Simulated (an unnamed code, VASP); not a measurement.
## Ir: VASP beside the unnamed code

Contents of INCAR:

```
SYSTEM = Ir
PREC = Accurate ; ENCUT = 560
EDIFF = 1E-6 ; ISMEAR = 0
SIGMA = 0.15 ; LREAL = .False.
LASPH = .True. ; NELM = 120
ALGO = Normal ; ISIF = 2
LWAVE = .False. ; LCHARG = .False.
GGA = PS ; NBANDS = 14
GGA_COMPAT = .False.
```

KPOINTS

```
regular mesh
0
Gamma
  16 16 16
  0 0 0
```

File POSCAR:

```
Ir
1.0
    0.0000000000      1.9151152069      1.9151152069
    1.9151152069      0.0000000000      1.9151152069
    1.9151152069      1.9151152069      0.0000000000
Ir
1
Direct
    0.0000000000      0.0000000000      0.0000000000
```

Input for the unnamed code:

```yaml
crystal:
  lattice:
    - [0.0, 1.9151152069, 1.9151152069]
    - [1.9151152069, 0.0, 1.9151152069]
    - [1.9151152069, 1.9151152069, 0.0]
  atoms:
    - { symbol: Ir, position: [0.0, 0.0, 0.0] }
basis:
  ecutwfc: 420
kpoints:
  mp_grid: { grid: [16, 16, 16] }
hamiltonian:
  xc: pbesol
scf:
  occupations: { method: gaussian, width: 0.15 }
output:
  forces: true
  stress: true
  eigenvalues: true
```

Alike in both runs: task single point; functional PBEsol; k mesh 16 × 16 × 16; occupations gaussian, width 0.15 eV; no spin polarisation.

|  | VASP | unnamed code |
| --- | --- | --- |
| version | VASP 6.6.1 | unnamed code |
| potentials or method | VASP PAW PBE potentials, release 64 (Ir_sv_GW) | scalar-relativistic, plane waves, PAW |
| plane-wave cutoff (eV) | 560 | 420 |
| valence electrons in the cell | 17 | 17 |

```tsv
	VASP	unnamed code	unnamed code less VASP
gap on the k mesh at the Fermi level (eV)	none	none	-
pressure (GPa)	-1.5	0.4	+1.90
```

VASP's potentials were made for PBE, not for PBEsol. A gap of «none» marks a metal or a gap that the smearing closes.

Neither program's run includes spin-orbit coupling.

Run times:

- unnamed code: 0.98 s of wall time on 2 threads of an Intel Xeon Platinum 8488C (Sapphire Rapids), started by `dft run input.yaml --threads 2 --pin off --max-ram 5120MiB --backend cpu --events-out ev --progress --plain --runs-dir out`.

Each run was timed once on a shared host, so it is rough. A run may also have computed things that aren't shown. The unnamed code was a development build. These times show the scale of the cost.
